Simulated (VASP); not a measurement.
# WS2 (R3m) in VASP: a series of runs

The runs below take WS2 through single point, with PBEsol.

All numbers are computed with VASP 6.6.1; they aren't measurements. Logs are shortened: lines on timing, memory, paths and dates and some standing lists are left out, and cuts for length are marked.

## 1. The cell of the first run

The structure is trigonal, space group R3m (No. 160). Conventional cell: a = 3.242 Å, b = 3.242 Å, c = 19.730 Å, α = 90.00°, β = 90.00°, γ = 120.00°. Within 3.3 Å of W (site symmetry 3m) lie 6 S at 2.42 Å and 6 W at 3.24 Å. Within 3.3 Å of S (site symmetry 3m) lie 3 W at 2.42 Å and 7 S at 3.07 to 3.24 Å. Within 3.3 Å of S (site symmetry 3m) lie 3 W at 2.42 Å and 7 S at 3.07 to 3.24 Å.

## 2. Single point, PBEsol (equal strain along all axes, cell held: +3.0 %, then relaxed in part)

Input file INCAR:

```
PREC = Accurate
ENCUT = 520
EDIFF = 1E-7
ISMEAR = 0
SIGMA = 0.02
LREAL = False
LASPH = True
NELM = 80
ALGO = Normal
ISIF = 2
LWAVE = False
LCHARG = False
GGA = PS
NBANDS = 49
```

Input file KPOINTS:

```
regular mesh
0
Gamma
  12 12 2
```

Input file POSCAR:

```
WS2
1.0
    3.2416969492      0.0000000000      0.0000000000
   -1.6208484746      2.8073919094      0.0000000000
    0.0000000000      0.0000000000     19.7295973081
W S
3 6
Direct
    0.6666666667      0.3333333333      0.3326571800
    0.3333333333      0.6666666667      0.6659905133
    0.0000000000      0.0000000000      0.9993238467
    0.3333333333      0.6666666667      0.2548864016
    0.6666666667      0.3333333333      0.0770897517
    0.0000000000      0.0000000000      0.5882197349
    0.3333333333      0.6666666667      0.4104230850
    0.6666666667      0.3333333333      0.9215530683
    0.0000000000      0.0000000000      0.7437564184
```

Potentials or basis: VASP PAW PBE potentials, release 64 (W_sv, S).

Launch:

```console
$ cat potpaw_PBE.64/W_sv/POTCAR potpaw_PBE.64/S/POTCAR > POTCAR
$ mpirun -np 1 vasp_std > vasp.out
```

OUTCAR:

```text
PREC = Accurate
   ENCUT = 520
   EDIFF = 1E-7
   ISMEAR = 0
   LREAL = False
   LASPH = True
   NELM = 80
   ISIF = 2
   GGA = PS

 ion  position               nearest neighbor table
   1  0.667  0.333  0.333-   7 2.42   7 2.42   7 2.42   4 2.42   4 2.42   4 2.42
   2  0.333  0.667  0.666-   9 2.42   9 2.42   9 2.42   6 2.42   6 2.42   6 2.42
   3  0.000  0.000  0.999-   5 2.42   5 2.42   5 2.42   8 2.42   8 2.42   8 2.42
   4  0.333  0.667  0.255-   1 2.42   1 2.42   1 2.42
   5  0.667  0.333  0.077-   3 2.42   3 2.42   3 2.42
   6  0.000  0.000  0.588-   2 2.42   2 2.42   2 2.42
   7  0.333  0.667  0.410-   1 2.42   1 2.42   1 2.42
   8  0.667  0.333  0.922-   3 2.42   3 2.42   3 2.42
   9  0.000  0.000  0.744-   2 2.42   2 2.42   2 2.42

  LATTYP: Found a hexagonal cell.
 ALAT       =     3.2416969492
 C/A-ratio  =     6.0861942425

  Lattice vectors:

 A1 = (   3.2416969492,   0.0000000000,   0.0000000000)
 A2 = (  -1.6208484746,   2.8073919094,   0.0000000000)
 A3 = (   0.0000000000,   0.0000000000,  19.7295973081)

Analysis of symmetry for initial positions (statically):
=====================================================================
 Subroutine PRICEL returns following result:

  LATTYP: Found a trigonal (rhomboedric) cell.
 ALAT       =     6.8376637289
 COS(alpha) =     0.8876173285

  Lattice vectors:

 A1 = (   1.6208484744,  -0.9357973030,  -6.5765324373)
 A2 = (  -1.6208484743,  -0.9357973033,  -6.5765324334)
 A3 = (  -0.0000000002,   1.8715946064,  -6.5765324373)

   3 primitive cells build up your supercell.

 Routine SETGRP: Setting up the symmetry group for a
 hexagonal supercell.

 Subroutine GETGRP returns: Found  6 space group operations
 (whereof  6 operations were pure point group operations)
 out of a pool of 24 trial point group operations.

The static configuration has the point symmetry C_3v.

Analysis of symmetry for dynamics (positions and initial velocities):
=====================================================================
 Subroutine PRICEL returns following result:

  LATTYP: Found a trigonal (rhomboedric) cell.
 ALAT       =     6.8376637289
 COS(alpha) =     0.8876173285

  Lattice vectors:

 A1 = (   1.6208484744,  -0.9357973030,  -6.5765324373)
 A2 = (  -1.6208484743,  -0.9357973033,  -6.5765324334)
 A3 = (  -0.0000000002,   1.8715946064,  -6.5765324373)

   3 primitive cells build up your supercell.

 Routine SETGRP: Setting up the symmetry group for a
 hexagonal supercell.

 Subroutine GETGRP returns: Found  6 space group operations
 (whereof  6 operations were pure point group operations)
 out of a pool of 24 trial point group operations.

The dynamic configuration has the point symmetry C_3v.

 Subroutine INISYM returns: Found  6 space group operations
 (whereof  6 operations are pure point group operations),
 and found     3 'primitive' translations

----------------------------------------------------------------------------------------

                                     Primitive cell

  volume of cell :      59.8511

  direct lattice vectors                    reciprocal lattice vectors
     1.620848474 -0.935797303 -6.576532437     0.308480409 -0.178101247 -0.050685272
    -1.620848474 -0.935797303 -6.576532433    -0.308480409 -0.178101247 -0.050685272
    -0.000000000  1.871594606 -6.576532437    -0.000000000  0.356202494 -0.050685272

  length of vectors
     6.837663729  6.837663725  6.837663729     0.359790513  0.359790514  0.359790513

  position of ions in fractional coordinates (direct lattice)
     0.000676153  0.000676153  0.000676153
     0.411780265  0.411780265  0.411780265
     0.256243582  0.256243581  0.256243581

  ion indices of the primitive-cell ions
   primitive index   ion index
                 1           1
                 2           8
                 3           5

----------------------------------------------------------------------------------------

 KPOINTS: regular mesh

Automatic generation of k-mesh.
 Grid dimensions read from file:
 generate k-points for:   12   12    2

 Generating k-lattice:

  Cartesian coordinates                     Fractional coordinates (reciprocal lattice)
     0.025706701  0.014841771  0.000000000     0.083333333  0.000000000  0.000000000
     0.000000000  0.029683541  0.000000000     0.000000000  0.083333333  0.000000000
     0.000000000  0.000000000  0.025342636     0.000000000  0.000000000  0.500000000

  Length of vectors
     0.029683541  0.029683541  0.025342636

  Shift w.r.t. Gamma in fractional coordinates (k-lattice)
     0.000000000  0.000000000  0.000000000

 Subroutine IBZKPT returns following result:
 ===========================================

 Found     38 irreducible k-points:

 Following reciprocal coordinates:
            Coordinates               Weight
  0.000000  0.000000  0.000000      1.000000
  0.083333  0.000000  0.000000      6.000000
  0.166667 -0.000000  0.000000      6.000000
  0.250000  0.000000  0.000000      6.000000
  0.333333  0.000000  0.000000      6.000000
  0.416667  0.000000  0.000000      6.000000
[... 16 lines left out ...]
  0.250000  0.000000  0.500000      6.000000
  0.333333  0.000000  0.500000      6.000000
 [... further k-points ...]
   k-points           NKPTS =     38   k-points in BZ     NKDIM =     38   number of bands    NBANDS=     49
   number of dos      NEDOS =    301   number of ions     NIONS =      9
   total plane-waves  NPLWV =  86400
   dimension x,y,z NGX =    24 NGY =   24 NGZ =  150
   dimension x,y,z NGXF=    48 NGYF=   48 NGZF=  300
   ions per type =               3   6
   NGX,Y,Z   is equivalent  to a cutoff of  12.31, 12.31, 12.64 a.u.
   NGXF,Y,Z  is equivalent  to a cutoff of  24.62, 24.62, 25.28 a.u.
 SYSTEM =  unknown system
   PREC   = accura    normal or accurate (medium, high low for compatibility)
   ISTART =      0    job   : 0-new  1-cont  2-samecut
   ICHARG =      2    charge: 1-file 2-atom 10-const
   ISPIN  =      1    spin polarized calculation?
   LNONCOLLINEAR =      F non collinear calculations
   LSORBIT =      F    spin-orbit coupling
   LASPH  =      T    aspherical Exc in radial PAW
   ENCUT  =  520.0 eV  38.22 Ry    6.18 a.u.   6.03  6.03 36.68*2*pi/ulx,y,z
   NELM   =     80;   NELMIN=  2; NELMDL= -5     # of ELM steps
   EDIFF  = 0.1E-06   stopping-criterion for ELM
   LREAL  =      F    real-space projection
   EDIFFG = 0.1E-05   stopping-criterion for IOM
   NSW    =      0    number of steps for IOM
   IBRION =     -1    ionic relax: 0-MD 1-quasi-New 2-CG
   NFREE  =      0    steps in history (QN), initial steepest desc. (CG)
   ISIF   =      2    stress and relaxation
   ISYM   =      2    0-nonsym 1-usesym 2-fastsym
   POTIM  = 0.5000    time-step for ionic-motion
   TEBEG  =    0.0;   TEEND  =   0.0 temperature during run
   PSTRESS=    0.0 pullay stress
   NELECT =      78.0000    total number of electrons
   NUPDOWN=      -1.0000    fix difference up-down
   EMIN   =  10.00;   EMAX   =-10.00  energy-range for DOS
   EFERMI =   0.00;   METHOD = LEGACY
   ISMEAR =     0;   SIGMA  =   0.02  broadening in eV -4-tet -1-fermi 0-gaus
   EFERMI_NEDOS =   21; number of points for ismear=-14 and -15
   IALGO  =     38    algorithm
   IMIX   =      4    mixing-type and parameters
     AMIX     =   0.40;   BMIX     =  1.00
     AMIX_MAG =   1.60;   BMIX_MAG =  1.00
  volume/ion in A,a.u.               =      19.95       134.63
  Fermi-wavevector in a.u.,A,eV,Ry     =   1.239867  2.343009 20.915834  1.537270
  Thomas-Fermi vector in A             =   2.374332
   LORBIT       =      0    0 simple, 1 ext, 2 COOP (PROOUT), +10 PAW based schemes
   GGA     = PS    functional components
   LHFCALC =     F    Hartree Fock is set to
   AEXX    =    0.0000 exact exchange contribution
   IVDW    =     0    specifies the selected vdW correction
   LEPSILON=     F    determine dielectric tensor
   LRPA    =     F    only Hartree local field effects (RPA)
 non-spin polarized calculation
 Gauss-broadening in eV      SIGMA  =   0.02
  energy-cutoff  :      520.00
  volume of cell :      179.55
 maximum number of plane-waves:      4896
   NGX = 13   NGY = 13   NGZ = 73

 number of electron      78.0000015 magnetization

 Free energy of the ion-electron system (eV)
  ---------------------------------------------------
  ext. energy  EPLUGINS =         0.00000000
  ---------------------------------------------------
  free energy    TOTEN  =       -75.56173787 eV

  energy without entropy =      -75.56173787  energy(sigma->0) =      -75.56173787

 E-fermi :   6.2318     XC(G=0): -10.3510

 val. band max:        6.0087482954   @ k =   0.0000   0.0000   0.5000
 cond. band min:       6.8610845748   @ k =   0.3333   0.3333   0.5000
 fundamental gap:      0.8523362795
 Fermi energy:         6.2317823862

 k-point     1 :       0.0000    0.0000    0.0000
  band No.  band energies     occupation
      1     -68.6654      2.00000
      2     -68.6654      2.00000
      3     -68.6654      2.00000
      4     -32.8712      2.00000
      5     -32.8712      2.00000
      6     -32.8712      2.00000
[... 41 lines left out ...]
     48       8.3884      0.00000
     49       8.4166      0.00000

 k-point     2 :       0.0833    0.0000    0.0000
  band No.  band energies     occupation
      1     -68.6645      2.00000
      2     -68.6645      2.00000
      3     -68.6645      2.00000
      4     -32.8678      2.00000
      5     -32.8678      2.00000
      6     -32.8678      2.00000
[... 41 lines left out ...]
     48       8.3288      0.00000
     49       8.3484      0.00000

 k-point     3 :       0.1667   -0.0000    0.0000
  band No.  band energies     occupation
      1     -68.6622      2.00000
      2     -68.6622      2.00000
      3     -68.6622      2.00000
      4     -32.8586      2.00000
      5     -32.8586      2.00000
      6     -32.8586      2.00000
[... 1081 lines left out ...]
     48       8.6060      0.00000
     49       9.3128      0.00000

 k-point    24 :       0.3333    0.0000    0.5000
  band No.  band energies     occupation
      1     -68.6557      2.00000
      2     -68.6557      2.00000
      3     -68.6557      2.00000
      4     -32.9889      2.00000
      5     -32.9889      2.00000
      6     -32.9889      2.00000
[... 41 lines left out ...]
     48       9.0943      0.00000
     49       9.6988      0.00000

 [... further k-points ...]
[... 5 lines left out ...]
  --------------------------------------------------------------------------------------
  -------------------------------------------------------------------------------------
  Total       -8.4808322     -8.4808322     -0.3293549     -0.0000000      0.0000000      0.0000000
  in kB      -75.6755133    -75.6755133     -2.9388746     -0.0000000      0.0000000      0.0000000
  external PRESSURE =     -51.4299671 kB  Pullay stress =       0.0000000 kB

 VOLUME and BASIS-vectors are now :
 -----------------------------------------------------------------------------
  energy-cutoff  :      520.00
  volume of cell :      179.55
      direct lattice vectors                 reciprocal lattice vectors
     3.241696949  0.000000000  0.000000000     0.308480409  0.178101247  0.000000000
    -1.620848475  2.807391909  0.000000000     0.000000000  0.356202494  0.000000000
     0.000000000  0.000000000 19.729597308     0.000000000  0.000000000  0.050685272

 POSITION                                       TOTAL-FORCE (eV/Angst)
 -----------------------------------------------------------------------------------
      1.62085      0.93580      6.56319        -0.000000      0.000000     -0.000117
     -0.00000      1.87159     13.13972        -0.000000      0.000000     -0.000117
      0.00000      0.00000     19.71626        -0.000000      0.000000     -0.000117
     -0.00000      1.87159      5.02881         0.000000      0.000000     -0.019512
      1.62085      0.93580      1.52095        -0.000000     -0.000000      0.019629
      0.00000      0.00000     11.60534         0.000000      0.000000     -0.019512
     -0.00000      1.87159      8.09748         0.000000     -0.000000      0.019629
      1.62085      0.93580     18.18187         0.000000      0.000000     -0.019512
      0.00000      0.00000     14.67401        -0.000000      0.000000      0.019629
 -----------------------------------------------------------------------------------
    total drift:                                0.000000      0.000000      0.000255

  FREE ENERGIE OF THE ION-ELECTRON SYSTEM (eV)
  ---------------------------------------------------
  free  energy   TOTEN  =       -75.5617378684 eV

  energy  without entropy=      -75.5617378684  energy(sigma->0) =      -75.56173787
```

Wall time 3.3 min (1 thread of Intel Xeon 6975P-C (Granite Rapids), shared host); peak memory 0.42 GiB.

Results:

- Free energy: -75.5617 eV
- Pressure: -5.1 GPa
- Largest force: 0.020 eV/Å
- Band gap on the k mesh: 0.85 eV

Forces on the atoms (eV/Å):
```
W    0.000  0.000  0.000
W    0.000  0.000  0.000
W    0.000  0.000  0.000
S    0.000  0.000 -0.020
S    0.000  0.000  0.020
S    0.000  0.000 -0.020
S    0.000  0.000  0.020
S    0.000  0.000 -0.020
S    0.000  0.000  0.020
```

Stress tensor (GPa, compression positive):
```
-7.57  0.00  0.00
 0.00 -7.57  0.00
 0.00  0.00 -0.29
```

Levels at points of the mesh, in eV from the valence-band top:
| k point | band 37 | band 38 | band 39 | band 40 | band 41 | band 42 |
| --- | --- | --- | --- | --- | --- | --- |
| (0.00, 0.00, 0.00) | -0.79 | -0.12 | -0.12 | 2.09 | 2.09 | 2.12 |
| (0.50, 0.00, 0.00) | -1.55 | -1.55 | -1.49 | 1.92 | 1.94 | 1.94 |
| (0.00, 0.00, 0.50) | -0.46 | -0.46 | 0.00 | 2.10 | 2.10 | 2.10 |
| (0.50, 0.00, 0.50) | -1.57 | -1.50 | -1.50 | 1.93 | 1.93 | 1.94 |

Caveat: the cell differs from its parent crystal (equal strain along all axes, cell held: +3.0 %, then relaxed in part); the stress differs along the axes, from -8 to -0 GPa; the PAW data sets were made with another functional, which shifts forces and pressure a little; spin-orbit coupling is left out, which moves the levels of the heavy elements; this functional lacks dispersion, which binds layers or chains, so the pressure and a relaxed spacing across them are unreliable. A k mesh can miss the band edges.

[end of part 1 of 2]
